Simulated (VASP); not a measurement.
BeAl:

```xyz
4
Lattice="3.1481 0.0000 0.0000 -1.5740 2.7263 0.0000 0.0000 0.0000 4.9115" Properties=species:S:1:pos:R:3 pbc="T T T"
Be    0.0000    0.0000    0.0000
Be    0.0000    0.0000    2.4558
Al    0.0000    1.8176    1.2279
Al    1.5740    0.9088    3.6837
```

The cell was generated, and may not be a known phase.

* Program: VASP 6.6.1
* Task: relaxation of cell and atoms
* Functional: PBE
* Potentials or basis: VASP PAW PBE potentials, release 64 (Be, Al)
* Cutoff: 600 eV
* k mesh: 6 × 6 × 4
* Occupations: gaussian, width 0.1 eV
* Spin: no spin polarisation

At the start: pressure 34.2 GPa; volume 10.54 Å³/atom.

Task: Where does the relaxation end?

Result: Over 10 steps the energy falls by 588.8 meV/atom and the volume is 13.26 Å³/atom (+25.8 %); space group P6_3/mmc (No. 194, to 0.1 Å) before and after.

Step by step:
| step | energy change (eV) | largest force (eV/Å) | pressure (GPa) | volume (Å³) |
| --- | --- | --- | --- | --- |
| 1 | 0.0000 | 0.0000 | 34.18 | 42.15 |
| 2 | -1.5603 | 0.0000 | -3.48 | 57.29 |
| 3 | -1.5604 | 0.0000 | -4.22 | 57.91 |
| 4 | -2.0312 | 0.0000 | -6.07 | 58.23 |
| 5 | -2.1696 | 0.0000 | -6.30 | 58.14 |
| 6 | -2.1183 | 0.0000 | -4.73 | 57.31 |
| 7 | -2.2553 | 0.0000 | -6.12 | 57.91 |
| 8 | -2.3486 | 0.0000 | 1.07 | 52.48 |
| 9 | -2.3519 | 0.0000 | -0.21 | 53.25 |
| 10 | -2.3553 | 0.0000 | 0.17 | 53.04 |

Final structure:
```
Be Al
1.0
     3.80104    0.00000    0.00000
    -1.90052    3.29180    0.00000
     0.00000    0.00000    4.23902
Be Al
2 2
Direct
  0.00000 0.00000 0.00000
  0.00000 0.00000 0.50000
  0.33333 0.66667 0.25000
  0.66667 0.33333 0.75000
```

Caveat: the k points lie up to 0.37 Å⁻¹ apart in the final cell, too coarse for converged energies and pressures of a metal; the volume moved by over 15 % at a fixed basis, so the end points are rough.

Timing: the PBE cell relaxation behind this (4 atoms in its input) needed 34 s on one MPI rank of Intel Xeon Platinum 8559C (Emerald Rapids). Command: `mpirun -np 1 vasp_std > vasp.out`. The host was shared, so the time is rough.
